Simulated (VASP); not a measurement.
HfB2:

```
Hf B
1.0
     3.14000    0.00000    0.00000
    -1.57000    2.71932    0.00000
     0.00000    0.00000    3.48000
Hf B
1 2
Direct
  0.00000 0.00000 0.00000
  0.33333 0.66667 0.50000
  0.66667 0.33333 0.50000
```

- Program: VASP 6.6.1
- Task: relaxation of cell and atoms
- Functional: PBE
- Dispersion: D3(BJ)
- Potentials or basis: VASP PAW PBE potentials, release 64 (Hf_pv, B)
- Cutoff: 600 eV
- k mesh: 15 × 15 × 12
- Occupations: gaussian, width 0.1 eV
- Spin: no spin polarisation

At the start: pressure -5.0 GPa; volume 9.90 Å³/atom.

Problem. How do energy, volume and symmetry change on relaxing?

Solution. Over 13 steps the energy falls by 3.1 meV/atom and the volume is 9.71 Å³/atom (-2.0 %); space group P6/mmm (No. 191, to 0.1 Å) before and after.

The path:
| step | energy change (eV) | largest force (eV/Å) | pressure (GPa) | volume (Å³) |
| --- | --- | --- | --- | --- |
| 1 | 0.0000 | 0.0000 | -5.04 | 29.71 |
| 2 | 0.0070 | 0.0000 | 7.17 | 28.40 |
| 3 | -0.0093 | 0.0000 | -0.02 | 29.14 |
| 4 | -0.0093 | 0.0000 | 0.07 | 29.13 |
| 5 | -0.0093 | 0.0000 | -0.08 | 29.14 |
| 6 | -0.0093 | 0.0000 | -0.09 | 29.14 |
| 7 | -0.0093 | 0.0000 | -0.06 | 29.14 |
| 8 | -0.0093 | 0.0000 | 0.05 | 29.13 |
| 9 | -0.0093 | 0.0000 | 0.05 | 29.13 |
| 10 | -0.0093 | 0.0000 | 0.03 | 29.13 |
| 11 | -0.0093 | 0.0000 | 0.00 | 29.13 |
| 12 | -0.0093 | 0.0000 | 0.00 | 29.13 |
| 13 | -0.0093 | 0.0000 | 0.00 | 29.13 |

Final structure:
```xyz
3
Lattice="3.1195 0.0000 0.0000 -1.5597 2.7015 0.0000 0.0000 0.0000 3.4570" Properties=species:S:1:pos:R:3 pbc="T T T"
Hf    3.1195    0.0000    0.0000
B     0.0000    1.8010    1.7285
B     1.5597    0.9005    1.7285
```

The PBE+D3(BJ) cell relaxation behind this (3 atoms in its input) took 4 min (wall time) on one MPI rank of Intel Xeon 6975P-C (Granite Rapids). The command was `mpirun -np 1 vasp_std > vasp.out`. The host was shared with other jobs, which can slow a run.
